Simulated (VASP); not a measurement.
Input of a VASP 6.6.1 run:

File INCAR:

```
PREC     = Accurate       # precision mode
ENCUT    = 500            # plane-wave cutoff, eV
EDIFF    = 1E-7           # SCF threshold, eV
ISMEAR   = -1             # smearing method
SIGMA    = 0.1            # smearing width, eV
LREAL    = False          # projectors in reciprocal space
LASPH    = True           # aspherical terms in the spheres
NELM     = 120            # most SCF steps
ALGO     = Normal         # electronic algorithm
ISIF     = 3              # what is computed and relaxed
LWAVE    = False          # write WAVECAR
LCHARG   = False          # write CHGCAR
GGA      = PE             # functional
IBRION   = 2              # ionic algorithm
NSW      = 60             # ionic steps
EDIFFG   = -0.005         # ionic threshold
GGA_COMPAT= False        
NELMIN   = 4
```

Contents of KPOINTS:

```
Automatic mesh
0
Gamma
  14 14 14
```

File POSCAR:

```
Zr
1.0
   -2.7983315663      2.7983315663      1.5390823615
    2.7983315663     -2.7983315663      1.5390823615
    2.7983315663      2.7983315663     -1.5390823615
Zr
2
Direct
   -0.3750000000     -0.1250000000     -0.2500000000
    0.3750000000      0.1250000000      0.2500000000
```

Potentials or basis: VASP PAW PBE potentials, release 64 (Zr_sv).

Run with:

```console
$ cat potpaw_PBE.64/Zr_sv/POTCAR > POTCAR
$ mpirun -np 1 vasp_std > vasp.out
```

Question: What does it give for the band gap on the k mesh?

Answer: Zero (bands 12 and 13 overlap by 0.83 eV).

Question: Predict the space group after relaxing (to 0.1 Å).

Answer: I4_1/amd (No. 141).

Question: What does it give for the relaxed volume?

Answer: 23.62 Å³/atom.

Question: Estimate the relaxed cell.

Answer: a = 4.215 Å, b = 4.215 Å, c = 4.215 Å, α = 97.58°, β = 97.58°, γ = 137.39°.

Final structure:
```yaml
crystal:
  lattice:
    - [-2.77706, 2.77706, 1.53149]
    - [2.77706, -2.77706, 1.53149]
    - [2.77706, 2.77706, -1.53149]
  atoms:
    - { symbol: Zr, position: [0.62500, 0.87500, 0.75000] }
    - { symbol: Zr, position: [0.37500, 0.12500, 0.25000] }
```

Timing: the PBE cell relaxation behind this (2 atoms in its input) needed 6.4 min on one MPI rank of AMD EPYC 9R45 (Zen 5). The host was shared with other jobs.
